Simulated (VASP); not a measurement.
# RaCl2 (R-3m) in VASP: notebook, part 2 of 2

VASP 6.6.1. The steps go on from the part before.

## (3) Single point, PBEsol

Contents of INCAR:

```
SYSTEM = RaCl2
  PREC = Accurate
  ENCUT = 520
  EDIFF = 1E-6
  ISMEAR = 0
  SIGMA = 0.05
  LREAL = .False.
  LASPH = .True.
  NELM = 60
  ALGO = Normal
  ISIF = 2
  LWAVE = .False.
  LCHARG = .False.
  GGA = PS
  NBANDS = 19
```

Contents of KPOINTS:

```
regular mesh
0
Gamma
  6 6 6
  0 0 0
```

Contents of POSCAR:

```
RaCl2
1.0
    2.4585280437      1.4194318280      7.5980504561
   -2.4585280437      1.4194318280      7.5980504561
    0.0000000000     -2.8388636556      7.5980504562
Ra Cl
1 2
Direct
    0.0000000000      0.0000000000      0.0000000000
    0.2750054653      0.2750054653      0.2750054653
    0.7249945347      0.7249945347      0.7249945347
```

Potentials or basis: VASP PAW PBE potentials, release 64 (Ra_sv, Cl).

Started as:

```
> cat potpaw_PBE.64/Ra_sv/POTCAR potpaw_PBE.64/Cl/POTCAR > POTCAR
> mpirun -np 1 vasp_std > vasp.out
```

OUTCAR:

```text
SYSTEM = RaCl2
   PREC = Accurate
   ENCUT = 520
   EDIFF = 1E-6
   ISMEAR = 0
   LREAL = .False.
   LASPH = .True.
   NELM = 60
   ISIF = 2
   GGA = PS

 ion  position               nearest neighbor table
   1  0.000  0.000  0.000-   3 3.13   3 3.13   2 3.13   2 3.13   3 3.13   2 3.13
   2  0.275  0.275  0.275-   1 3.13   1 3.13   1 3.13
   3  0.725  0.725  0.725-   1 3.13   1 3.13   1 3.13

  LATTYP: Found a trigonal (rhomboedric) cell.
 ALAT       =     8.1110737630
 COS(alpha) =     0.8162515743

  Lattice vectors:

 A1 = (   2.4585280437,   1.4194318280,   7.5980504561)
 A2 = (  -2.4585280437,   1.4194318280,   7.5980504561)
 A3 = (   0.0000000000,  -2.8388636556,   7.5980504562)

Analysis of symmetry for initial positions (statically):
=====================================================================
 Subroutine PRICEL returns:
 Original cell was already a primitive cell.

 Routine SETGRP: Setting up the symmetry group for a
 trigonal (rhombohedral) supercell.

 Subroutine GETGRP returns: Found 12 space group operations
 (whereof 12 operations were pure point group operations)
 out of a pool of 12 trial point group operations.

The static configuration has the point symmetry D_3d.

Analysis of symmetry for dynamics (positions and initial velocities):
=====================================================================
 Subroutine PRICEL returns:
 Original cell was already a primitive cell.

 Routine SETGRP: Setting up the symmetry group for a
 trigonal (rhombohedral) supercell.

 Subroutine GETGRP returns: Found 12 space group operations
 (whereof 12 operations were pure point group operations)
 out of a pool of 12 trial point group operations.

The dynamic configuration has the point symmetry D_3d.

 Subroutine INISYM returns: Found 12 space group operations
 (whereof 12 operations are pure point group operations),
 and found     1 'primitive' translations

----------------------------------------------------------------------------------------

                                     Primitive cell

  volume of cell :     159.0901

  direct lattice vectors                    reciprocal lattice vectors
     2.458528044  1.419431828  7.598050456     0.203373722  0.117417873  0.043870903
    -2.458528044  1.419431828  7.598050456    -0.203373722  0.117417873  0.043870903
     0.000000000 -2.838863656  7.598050456     0.000000000 -0.234835747  0.043870903

  length of vectors
     8.111073763  8.111073763  8.111073763     0.238898481  0.238898481  0.238898481

  position of ions in fractional coordinates (direct lattice)
     0.000000000  0.000000000  0.000000000
     0.275005465  0.275005465  0.275005465
     0.724994535  0.724994535  0.724994535

  ion indices of the primitive-cell ions
   primitive index   ion index
                 1           1
                 2           2
                 3           3

----------------------------------------------------------------------------------------

 KPOINTS: regular mesh

Automatic generation of k-mesh.
 Grid dimensions read from file:
 generate k-points for:    6    6    6

 Generating k-lattice:

  Cartesian coordinates                     Fractional coordinates (reciprocal lattice)
     0.033895620  0.019569646  0.007311817     0.166666667  0.000000000  0.000000000
    -0.033895620  0.019569646  0.007311817     0.000000000  0.166666667  0.000000000
     0.000000000 -0.039139291  0.007311817     0.000000000  0.000000000  0.166666667

  Length of vectors
     0.039816413  0.039816413  0.039816413

  Shift w.r.t. Gamma in fractional coordinates (k-lattice)
     0.000000000  0.000000000  0.000000000

 Subroutine IBZKPT returns following result:
 ===========================================

 Found     32 irreducible k-points:

 Following reciprocal coordinates:
            Coordinates               Weight
  0.000000  0.000000  0.000000      1.000000
  0.166667 -0.000000  0.000000      6.000000
  0.333333 -0.000000  0.000000      6.000000
  0.500000 -0.000000  0.000000      3.000000
  0.166667  0.166667  0.000000      6.000000
  0.333333  0.166667  0.000000     12.000000
[... 16 lines left out ...]
  0.500000  0.500000  0.166667      6.000000
 -0.333333  0.500000  0.166667     12.000000
 [... further k-points ...]
   k-points           NKPTS =     32   k-points in BZ     NKDIM =     32   number of bands    NBANDS=     19
   number of dos      NEDOS =    301   number of ions     NIONS =      3
   total plane-waves  NPLWV = 216000
   dimension x,y,z NGX =    60 NGY =   60 NGZ =   60
   dimension x,y,z NGXF=   120 NGYF=  120 NGZF=  120
   ions per type =               1   2
   NGX,Y,Z   is equivalent  to a cutoff of  12.30, 12.30, 12.30 a.u.
   NGXF,Y,Z  is equivalent  to a cutoff of  24.60, 24.60, 24.60 a.u.
 SYSTEM =  RaCl2
   PREC   = accura    normal or accurate (medium, high low for compatibility)
   ISTART =      0    job   : 0-new  1-cont  2-samecut
   ICHARG =      2    charge: 1-file 2-atom 10-const
   ISPIN  =      1    spin polarized calculation?
   LNONCOLLINEAR =      F non collinear calculations
   LSORBIT =      F    spin-orbit coupling
   LASPH  =      T    aspherical Exc in radial PAW
   ENCUT  =  520.0 eV  38.22 Ry    6.18 a.u.  15.08 15.08 15.08*2*pi/ulx,y,z
   NELM   =     60;   NELMIN=  2; NELMDL= -5     # of ELM steps
   EDIFF  = 0.1E-05   stopping-criterion for ELM
   LREAL  =      F    real-space projection
   EDIFFG = 0.1E-04   stopping-criterion for IOM
   NSW    =      0    number of steps for IOM
   IBRION =     -1    ionic relax: 0-MD 1-quasi-New 2-CG
   NFREE  =      0    steps in history (QN), initial steepest desc. (CG)
   ISIF   =      2    stress and relaxation
   ISYM   =      2    0-nonsym 1-usesym 2-fastsym
   POTIM  = 0.5000    time-step for ionic-motion
   TEBEG  =    0.0;   TEEND  =   0.0 temperature during run
   PSTRESS=    0.0 pullay stress
   NELECT =      24.0000    total number of electrons
   NUPDOWN=      -1.0000    fix difference up-down
   EMIN   =  10.00;   EMAX   =-10.00  energy-range for DOS
   EFERMI =   0.00;   METHOD = LEGACY
   ISMEAR =     0;   SIGMA  =   0.05  broadening in eV -4-tet -1-fermi 0-gaus
   EFERMI_NEDOS =   21; number of points for ismear=-14 and -15
   IALGO  =     38    algorithm
   IMIX   =      4    mixing-type and parameters
     AMIX     =   0.40;   BMIX     =  1.00
     AMIX_MAG =   1.60;   BMIX_MAG =  1.00
  volume/ion in A,a.u.               =      53.03       357.86
  Fermi-wavevector in a.u.,A,eV,Ry     =   0.871494  1.646884 10.333640  0.759501
  Thomas-Fermi vector in A             =   1.990609
   LORBIT       =      0    0 simple, 1 ext, 2 COOP (PROOUT), +10 PAW based schemes
   GGA     = PS    functional components
   LHFCALC =     F    Hartree Fock is set to
   AEXX    =    0.0000 exact exchange contribution
   IVDW    =     0    specifies the selected vdW correction
   LEPSILON=     F    determine dielectric tensor
   LRPA    =     F    only Hartree local field effects (RPA)
 non-spin polarized calculation
 Gauss-broadening in eV      SIGMA  =   0.05
  energy-cutoff  :      520.00
  volume of cell :      159.09
 maximum number of plane-waves:      4322
   NGX = 31   NGY = 31   NGZ = 31

 number of electron      24.0000002 magnetization

 Free energy of the ion-electron system (eV)
  ---------------------------------------------------
  ext. energy  EPLUGINS =         0.00000000
  ---------------------------------------------------
  free energy    TOTEN  =       -12.67260157 eV

  energy without entropy =      -12.67260157  energy(sigma->0) =      -12.67260157

 E-fermi :  -2.4796     XC(G=0):  -6.0393

 val. band max:       -2.7246974460   @ k =  -0.1667   0.1667   0.0000
 cond. band min:       2.3774634738   @ k =   0.0000   0.0000   0.0000
 fundamental gap:      5.1021609198
 Fermi energy:        -2.4795843840

 k-point     1 :       0.0000    0.0000    0.0000
  band No.  band energies     occupation
      1     -29.3408      2.00000
      2     -14.9274      2.00000
      3     -14.9027      2.00000
      4     -11.0690      2.00000
      5     -11.0690      2.00000
      6     -10.9075      2.00000
[... 11 lines left out ...]
     18       6.3933      0.00000
     19       6.6200      0.00000
[... 485 lines left out ...]
 k-point    24 :      -0.3333    0.5000    0.1667
  band No.  band energies     occupation
      1     -29.3290      2.00000
      2     -15.0988      2.00000
      3     -14.8932      2.00000
      4     -11.2333      2.00000
      5     -11.0944      2.00000
      6     -10.8299      2.00000
[... 11 lines left out ...]
     18       6.3736      0.00000
     19       6.8009      0.00000

 [... further k-points ...]
[... 5 lines left out ...]
  --------------------------------------------------------------------------------------
  -------------------------------------------------------------------------------------
  Total       -0.1485958     -0.1485958     -0.0904047      0.0000000      0.0000000      0.0000000
  in kB       -1.4964909     -1.4964909     -0.9104551      0.0000000      0.0000000      0.0000000
  external PRESSURE =      -1.3011456 kB  Pullay stress =       0.0000000 kB

 VOLUME and BASIS-vectors are now :
 -----------------------------------------------------------------------------
  energy-cutoff  :      520.00
  volume of cell :      159.09
      direct lattice vectors                 reciprocal lattice vectors
     2.458528044  1.419431828  7.598050456     0.203373722  0.117417873  0.043870903
    -2.458528044  1.419431828  7.598050456    -0.203373722  0.117417873  0.043870903
     0.000000000 -2.838863656  7.598050456     0.000000000 -0.234835747  0.043870903

 POSITION                                       TOTAL-FORCE (eV/Angst)
 -----------------------------------------------------------------------------------
      0.00000      0.00000      0.00000         0.000000      0.000000      0.000000
      0.00000      0.00000      6.26852         0.000000     -0.000000     -0.007475
      0.00000      0.00000     16.52564         0.000000      0.000000      0.007475
 -----------------------------------------------------------------------------------
    total drift:                               -0.000000     -0.000000      0.000000

  FREE ENERGIE OF THE ION-ELECTRON SYSTEM (eV)
  ---------------------------------------------------
  free  energy   TOTEN  =       -12.6726015650 eV

  energy  without entropy=      -12.6726015650  energy(sigma->0) =      -12.67260157
```

Wall time 2.6 min (1 thread of AMD EPYC 9R45 (Zen 5), shared host); peak memory 0.52 GiB.

What came out:

| Quantity | Value |
| --- | --- |
| Free energy | -12.6726 eV |
| Pressure | -0.1 GPa |
| Largest force | 0.007 eV/Å |
| Band gap on the k mesh | 5.10 eV (least direct gap 5.18 eV) |

Forces on the atoms (eV/Å):
```
Ra   0.000  0.000  0.000
Cl   0.000  0.000 -0.007
Cl   0.000  0.000  0.007
```

Levels at points of the mesh, in eV from the valence-band top:
| k point | band 9 | band 10 | band 11 | band 12 | band 13 | band 14 | band 15 | band 16 |
| --- | --- | --- | --- | --- | --- | --- | --- | --- |
| (0.00, 0.00, 0.00) | -0.93 | -0.09 | -0.08 | -0.08 | 5.10 | 6.79 | 6.79 | 7.93 |
| (0.50, 0.00, 0.00) | -0.28 | -0.25 | -0.19 | -0.10 | 6.24 | 6.90 | 7.69 | 8.05 |
| (0.50, 0.50, 0.00) | -0.31 | -0.20 | -0.20 | -0.08 | 6.21 | 6.82 | 7.88 | 8.16 |
| (0.50, 0.50, 0.50) | -0.87 | -0.17 | -0.08 | -0.08 | 5.76 | 6.73 | 6.81 | 6.81 |

Caveat: the PAW data sets were made with another functional, which shifts forces and pressure a little; spin-orbit coupling is left out, which moves the levels of the heavy elements.
